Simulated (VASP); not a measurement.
B2C3: single point with PBE

Crystal: B2C3.

```
B C
1.0
     3.62118    0.00000    0.00000
    -1.81059    3.13603    0.00000
     0.00000    0.00000    4.53117
B C
2 3
Direct
  0.33333 0.66667 0.35099
  0.66667 0.33333 0.35099
  0.33333 0.66667 0.99191
  0.66667 0.33333 0.99191
  0.00000 0.00000 0.62375
```

The cell was generated, and may not be a known phase.

```json
{"Program": "VASP 6.6.1", "Task": "single point", "Functional": "PBE", "Potentials or basis": "VASP PAW PBE potentials, release 64 (B, C)", "Cutoff": "520 eV", "k mesh": "6 × 6 × 4", "Occupations": "gaussian, width 0.1 eV", "Spin": "collinear spin", "Starting moments": "[0.0, 0.0, 1.0, 1.0, 1.0] μB"}
```

```json
{
  "Pressure": "-34.1 GPa",
  "Largest force": "2.429 eV/Å",
  "Band gap on the k mesh": "zero (filled and empty bands overlap)",
  "Net moment": "0.00 μB per cell",
  "Valence electrons inside the program's atomic spheres": "B 1.62; C 2.12, 1.98 (each value once)"
}
```

Forces on the atoms (eV/Å):
```
B    0.000  0.000  0.214
B    0.000  0.000  0.214
C    0.000  0.000  1.000
C    0.000  0.000  1.000
C    0.000  0.000 -2.429
```

Stress tensor (GPa, compression positive):
```
-44.16   0.00   0.00
  0.00 -44.16   0.00
  0.00   0.00 -14.09
```

Levels at points of the mesh, in eV from the Fermi level:
Spin up:
```
           k point  band 5  band 6  band 7  band 8  band 9  band 10  band 11  band 12  band 13  band 14
(0.00, 0.00, 0.00)   -3.25   -3.25   -0.94   -0.62   -0.62     0.84     1.68     1.68     2.26     3.72
(0.50, 0.00, 0.00)   -4.95   -4.42   -4.00   -0.87   -0.42    -0.29     1.27     2.21     4.24     4.76
(0.00, 0.00, 0.50)   -3.02   -3.02   -2.39   -0.12   -0.12     0.60     1.01     1.01     2.30     2.30
(0.50, 0.00, 0.50)   -4.30   -3.12   -2.78   -2.29   -0.91     1.92     2.32     2.95     3.83     4.88
```
Spin down:
```tsv
k point	band 6	band 7	band 8	band 9	band 10	band 11	band 12	band 13
(0.00, 0.00, 0.00)	-3.25	-0.94	-0.62	-0.62	0.84	1.68	1.68	2.26
(0.50, 0.00, 0.00)	-4.42	-4.00	-0.87	-0.42	-0.29	1.27	2.21	4.24
(0.00, 0.00, 0.50)	-3.02	-2.39	-0.12	-0.12	0.60	1.01	1.01	2.30
(0.50, 0.00, 0.50)	-3.12	-2.78	-2.29	-0.91	1.92	2.32	2.95	3.83
```

Run time: 80 s on 1 thread of AMD EPYC 7R43 64-Core Processor (Zen 3), on a shared host, peak memory 0.16 GiB.

Caveat: the stress differs along the axes, from -44 to -14 GPa; forces of over 1 eV/Å act on the atoms, so gaps and moduli don't describe the material at rest.
